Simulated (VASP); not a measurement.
# CdSnSe2 (P4/mmm) in VASP: single point with PBE

Aim: the single point of CdSnSe2 with PBE.

All numbers are computed with VASP 6.6.1; they aren't measurements. Logs are shortened: lines on timing, memory, paths and dates and some standing lists are left out, and cuts for length are marked.

## (1) The cell of the first run

Symmetry: P4/mmm, No. 123, tetragonal system. The conventional cell has a = 5.754 Å, b = 5.754 Å, c = 2.686 Å, α = 90.00°, β = 90.00°, γ = 90.00°. Cd (site symmetry 4/mmm) has 2 Cd at 2.69 Å and 8 Se at 3.18 Å within 3.5 Å. Within 3.5 Å of Sn (site symmetry 4/mmm) lie 2 Sn at 2.69 Å and 4 Se at 2.88 Å. Se (site symmetry mmm) has 2 Se at 2.69 Å and 2 Sn at 2.88 Å and 4 Cd at 3.18 Å within 3.5 Å.

## (2) Single point, PBE

The input, INCAR:

```
SYSTEM = CdSnSe2
  PREC = Accurate
  ENCUT = 520
  EDIFF = 1E-7
  ISMEAR = 0
  SIGMA = 0.1
  LREAL = .FALSE.
  LASPH = .TRUE.
  NELM = 100
  ALGO = Normal
  ISIF = 2
  LWAVE = .FALSE.
  LCHARG = .TRUE.
  GGA = PE
  LELF = .TRUE.
  LVHAR = .TRUE.
  NBANDS = 27
```

The input, KPOINTS:

```
regular mesh
0
G
  4 4 6
  0 0 0
```

The input, POSCAR:

```
CdSnSe2
1.0
    5.7539871400      0.0000000000      0.0000000000
    0.0000000000      5.7539871400      0.0000000000
    0.0000000000      0.0000000000      2.6861697100
Cd Sn Se
1 1 2
Direct
    0.5000000000      0.5000000000      0.5000000000
    0.0000000000      0.0000000000      0.0000000000
    0.5000000000      0.0000000000      0.0000000000
    0.0000000000      0.5000000000      0.0000000000
```

Potentials or basis: VASP PAW PBE potentials, release 64 (Cd, Sn_d, Se).

Started as:

```sh
$ cat potpaw_PBE.64/Cd/POTCAR potpaw_PBE.64/Sn_d/POTCAR potpaw_PBE.64/Se/POTCAR > POTCAR
$ mpirun -np 1 vasp_std > vasp.out
```

OUTCAR:

```text
SYSTEM = CdSnSe2
   PREC = Accurate
   ENCUT = 520
   EDIFF = 1E-7
   ISMEAR = 0
   LREAL = .FALSE.
   LASPH = .TRUE.
   NELM = 100
   ISIF = 2
   GGA = PE

 ion  position               nearest neighbor table
   1  0.500  0.500  0.500-   3 3.18   4 3.18   3 3.18   4 3.18   3 3.18   3 3.18   4 3.18   4 3.18

   2  0.000  0.000  0.000-   3 2.88   4 2.88   4 2.88   3 2.88
   3  0.500  0.000  0.000-   2 2.88   2 2.88   1 3.18   1 3.18   1 3.18   1 3.18
   4  0.000  0.500  0.000-   2 2.88   2 2.88   1 3.18   1 3.18   1 3.18   1 3.18

  LATTYP: Found a simple tetragonal cell.
 ALAT       =     5.7539871400
 C/A-ratio  =     0.4668362380

  Lattice vectors:

 A1 = (   5.7539871400,   0.0000000000,   0.0000000000)
 A2 = (   0.0000000000,   5.7539871400,   0.0000000000)
 A3 = (   0.0000000000,   0.0000000000,   2.6861697100)

Analysis of symmetry for initial positions (statically):
=====================================================================
 Subroutine PRICEL returns:
 Original cell was already a primitive cell.

 Routine SETGRP: Setting up the symmetry group for a
 simple tetragonal supercell.

 Subroutine GETGRP returns: Found 16 space group operations
 (whereof 16 operations were pure point group operations)
 out of a pool of 16 trial point group operations.

The static configuration has the point symmetry D_4h.

Analysis of symmetry for dynamics (positions and initial velocities):
=====================================================================
 Subroutine PRICEL returns:
 Original cell was already a primitive cell.

 Routine SETGRP: Setting up the symmetry group for a
 simple tetragonal supercell.

 Subroutine GETGRP returns: Found 16 space group operations
 (whereof 16 operations were pure point group operations)
 out of a pool of 16 trial point group operations.

The dynamic configuration has the point symmetry D_4h.

 Subroutine INISYM returns: Found 16 space group operations
 (whereof 16 operations are pure point group operations),
 and found     1 'primitive' translations

----------------------------------------------------------------------------------------

                                     Primitive cell

  volume of cell :      88.9347

  direct lattice vectors                    reciprocal lattice vectors
     5.753987140  0.000000000  0.000000000     0.173792533  0.000000000  0.000000000
     0.000000000  5.753987140  0.000000000     0.000000000  0.173792533  0.000000000
     0.000000000  0.000000000  2.686169710     0.000000000  0.000000000  0.372277297

  length of vectors
     5.753987140  5.753987140  2.686169710     0.173792533  0.173792533  0.372277297

  position of ions in fractional coordinates (direct lattice)
     0.500000000  0.500000000  0.500000000
     0.000000000  0.000000000  0.000000000
     0.500000000  0.000000000  0.000000000
     0.000000000  0.500000000  0.000000000

  ion indices of the primitive-cell ions
   primitive index   ion index
                 1           1
                 2           2
                 3           3
                 4           4

----------------------------------------------------------------------------------------

 KPOINTS: regular mesh

Automatic generation of k-mesh.
 Grid dimensions read from file:
 generate k-points for:    4    4    6

 Generating k-lattice:

  Cartesian coordinates                     Fractional coordinates (reciprocal lattice)
     0.043448133  0.000000000  0.000000000     0.250000000  0.000000000  0.000000000
     0.000000000  0.043448133  0.000000000     0.000000000  0.250000000  0.000000000
     0.000000000  0.000000000  0.062046216     0.000000000  0.000000000  0.166666667

  Length of vectors
     0.043448133  0.043448133  0.062046216

  Shift w.r.t. Gamma in fractional coordinates (k-lattice)
     0.000000000  0.000000000  0.000000000

 Subroutine IBZKPT returns following result:
 ===========================================

 Found     24 irreducible k-points:

 Following reciprocal coordinates:
            Coordinates               Weight
  0.000000  0.000000  0.000000      1.000000
  0.250000  0.000000  0.000000      4.000000
  0.500000  0.000000  0.000000      2.000000
  0.250000  0.250000  0.000000      4.000000
  0.500000  0.250000  0.000000      4.000000
  0.500000  0.500000  0.000000      1.000000
[... 16 lines left out ...]
  0.500000  0.250000  0.500000      4.000000
  0.500000  0.500000  0.500000      1.000000
   k-points           NKPTS =     24   k-points in BZ     NKDIM =     24   number of bands    NBANDS=     27
   number of dos      NEDOS =    301   number of ions     NIONS =      4
   total plane-waves  NPLWV =  46080
   dimension x,y,z NGX =    48 NGY =   48 NGZ =   20
   dimension x,y,z NGXF=    96 NGYF=   96 NGZF=   40
   ions per type =               1   1   2
   NGX,Y,Z   is equivalent  to a cutoff of  13.87, 13.87, 12.38 a.u.
   NGXF,Y,Z  is equivalent  to a cutoff of  27.74, 27.74, 24.76 a.u.
 SYSTEM =  CdSnSe2
   PREC   = accura    normal or accurate (medium, high low for compatibility)
   ISTART =      0    job   : 0-new  1-cont  2-samecut
   ICHARG =      2    charge: 1-file 2-atom 10-const
   ISPIN  =      1    spin polarized calculation?
   LNONCOLLINEAR =      F non collinear calculations
   LSORBIT =      F    spin-orbit coupling
   LASPH  =      T    aspherical Exc in radial PAW
   ENCUT  =  520.0 eV  38.22 Ry    6.18 a.u.  10.70 10.70  4.99*2*pi/ulx,y,z
   NELM   =    100;   NELMIN=  2; NELMDL= -5     # of ELM steps
   EDIFF  = 0.1E-06   stopping-criterion for ELM
   LREAL  =      F    real-space projection
   EDIFFG = 0.1E-05   stopping-criterion for IOM
   NSW    =      0    number of steps for IOM
   IBRION =     -1    ionic relax: 0-MD 1-quasi-New 2-CG
   NFREE  =      0    steps in history (QN), initial steepest desc. (CG)
   ISIF   =      2    stress and relaxation
   ISYM   =      2    0-nonsym 1-usesym 2-fastsym
   POTIM  = 0.5000    time-step for ionic-motion
   TEBEG  =    0.0;   TEEND  =   0.0 temperature during run
   PSTRESS=    0.0 pullay stress
   NELECT =      38.0000    total number of electrons
   NUPDOWN=      -1.0000    fix difference up-down
   EMIN   =  10.00;   EMAX   =-10.00  energy-range for DOS
   EFERMI =   0.00;   METHOD = LEGACY
   ISMEAR =     0;   SIGMA  =   0.10  broadening in eV -4-tet -1-fermi 0-gaus
   EFERMI_NEDOS =   21; number of points for ismear=-14 and -15
   IALGO  =     38    algorithm
   IMIX   =      4    mixing-type and parameters
     AMIX     =   0.40;   BMIX     =  1.00
     AMIX_MAG =   1.60;   BMIX_MAG =  1.00
  volume/ion in A,a.u.               =      22.23       150.04
  Fermi-wavevector in a.u.,A,eV,Ry     =   1.233045  2.330117 20.686300  1.520400
  Thomas-Fermi vector in A             =   2.367791
   LORBIT       =      0    0 simple, 1 ext, 2 COOP (PROOUT), +10 PAW based schemes
   GGA     = PE    functional components
   LHFCALC =     F    Hartree Fock is set to
   AEXX    =    0.0000 exact exchange contribution
   IVDW    =     0    specifies the selected vdW correction
   LEPSILON=     F    determine dielectric tensor
   LRPA    =     F    only Hartree local field effects (RPA)
 non-spin polarized calculation
 Gauss-broadening in eV      SIGMA  =   0.10
  energy-cutoff  :      520.00
  volume of cell :       88.93
 maximum number of plane-waves:      2442
 NGX is ok and might be reduce to    48

 number of electron      38.0000002 magnetization

 Free energy of the ion-electron system (eV)
  ---------------------------------------------------
  ext. energy  EPLUGINS =         0.00000000
  ---------------------------------------------------
  free energy    TOTEN  =       -11.16274139 eV

  energy without entropy =      -11.13893713  energy(sigma->0) =      -11.15083926

 E-fermi :   6.0864     XC(G=0): -10.4926

 val. band max:        6.0849403769   @ k =   0.5000   0.2500   0.1667
 cond. band min:       6.0927613173   @ k =   0.2500   0.2500   0.1667
 fundamental gap:      0.0078209404
 Fermi energy:         6.0864400818

 k-point     1 :       0.0000    0.0000    0.0000
  band No.  band energies     occupation
      1     -16.5034      2.00000
      2     -15.9981      2.00000
      3     -15.9568      2.00000
      4     -15.7498      2.00000
      5     -15.7498      2.00000
      6      -9.3811      2.00000
[... 19 lines left out ...]
     26      14.5545      0.00000
     27      15.2077      0.00000

 k-point     2 :       0.2500    0.0000    0.0000
  band No.  band energies     occupation
      1     -16.5030      2.00000
      2     -15.9952      2.00000
      3     -15.9571      2.00000
      4     -15.7499      2.00000
      5     -15.7498      2.00000
      6      -9.2569      2.00000
[... 19 lines left out ...]
     26      15.0301      0.00000
     27      16.0556      0.00000

 k-point     3 :       0.5000    0.0000    0.0000
  band No.  band energies     occupation
      1     -16.5026      2.00000
      2     -15.9924      2.00000
      3     -15.9573      2.00000
      4     -15.7500      2.00000
      5     -15.7498      2.00000
      6      -8.9725      2.00000
[... 19 lines left out ...]
     26      14.3268      0.00000
     27      15.1937      0.00000

 k-point     4 :       0.2500    0.2500    0.0000
  band No.  band energies     occupation
      1     -16.5026      2.00000
      2     -15.9924      2.00000
      3     -15.9573      2.00000
      4     -15.7499      2.00000
      5     -15.7499      2.00000
      6      -9.1527      2.00000
[... 19 lines left out ...]
     26      15.9615      0.00000
     27      16.4867      0.00000
[... 516 lines left out ...]
      4     -15.9114      2.00000
      5     -15.5296      2.00000
      6      -6.1995      2.00000
[... 19 lines left out ...]
     26      11.6131      0.00000
     27      11.6811      0.00000

 k-point    23 :       0.5000    0.2500    0.5000
  band No.  band energies     occupation
      1     -16.1288      2.00000
      2     -16.1284      2.00000
      3     -15.9382      2.00000
      4     -15.9115      2.00000
      5     -15.5287      2.00000
      6      -6.0965      2.00000
[... 19 lines left out ...]
     26      11.3425      0.00000
     27      11.9444      0.00000

 k-point    24 :       0.5000    0.5000    0.5000
  band No.  band energies     occupation
      1     -16.1288      2.00000
      2     -16.1288      2.00000
      3     -15.9369      2.00000
      4     -15.9116      2.00000
      5     -15.5279      2.00000
      6      -6.0903      2.00000
[... 19 lines left out ...]
     26      12.1728      0.00000
     27      12.4832      0.00000

------------------------ aborting loop because EDIFF is reached ----------------------------------------

  FORCE on cell =-STRESS in cart. coord.  units (eV):
  Direction    XX          YY          ZZ          XY          YZ          ZX
  --------------------------------------------------------------------------------------
  -------------------------------------------------------------------------------------
  Total        3.3150588      3.3150588      9.9979382      0.0000000     -0.0000000      0.0000000
  in kB       59.7214848     59.7214848    180.1149694      0.0000000     -0.0000000      0.0000000
  external PRESSURE =      99.8526463 kB  Pullay stress =       0.0000000 kB

 VOLUME and BASIS-vectors are now :
 -----------------------------------------------------------------------------
  energy-cutoff  :      520.00
  volume of cell :       88.93
      direct lattice vectors                 reciprocal lattice vectors
     5.753987140  0.000000000  0.000000000     0.173792533  0.000000000  0.000000000
     0.000000000  5.753987140  0.000000000     0.000000000  0.173792533  0.000000000
     0.000000000  0.000000000  2.686169710     0.000000000  0.000000000  0.372277297

 POSITION                                       TOTAL-FORCE (eV/Angst)
 -----------------------------------------------------------------------------------
      2.87699      2.87699      1.34308         0.000000      0.000000      0.000000
      0.00000      0.00000      0.00000         0.000000      0.000000      0.000000
      2.87699      0.00000      0.00000         0.000000      0.000000      0.000000
      0.00000      2.87699      0.00000         0.000000      0.000000      0.000000
 -----------------------------------------------------------------------------------
    total drift:                                0.000000     -0.000000      0.000000

  FREE ENERGIE OF THE ION-ELECTRON SYSTEM (eV)
  ---------------------------------------------------
  free  energy   TOTEN  =       -11.1627413886 eV

  energy  without entropy=      -11.1389371289  energy(sigma->0) =      -11.15083926
```

Run time: 41 s. Hardware: 1 thread of Intel Xeon (Emerald Rapids), shared host; peak memory 0.24 GiB.

What came out:

```
Free energy            : -11.1627 eV
Pressure               : 10.0 GPa
Band gap on the k mesh : zero (bands 19 and 20 overlap by 4.61 eV)
```

Levels at points of the mesh, in eV from the Fermi level:
```
           k point  band 17  band 18  band 19  band 20  band 21  band 22
(0.00, 0.00, 0.00)    -4.21    -3.96     2.91     3.25     3.60     3.95
(0.50, 0.00, 0.00)    -2.63    -1.25     0.30     2.39     3.46     3.47
(0.50, 0.50, 0.00)    -1.56    -1.17    -1.17     1.07     1.79     1.79
(0.00, 0.00, 0.50)    -3.26    -2.87    -1.10    -1.10     0.70     2.14
(0.50, 0.00, 0.50)    -3.27    -2.63    -1.41     0.80     1.31     2.30
(0.50, 0.50, 0.50)    -3.54    -1.23    -0.86     0.26     2.24     2.90
```

Caveat: the k points lie up to 0.39 Å⁻¹ apart, too coarse for converged energies and pressures of a metal; spin-orbit coupling is left out, which moves the levels of the heavy elements.
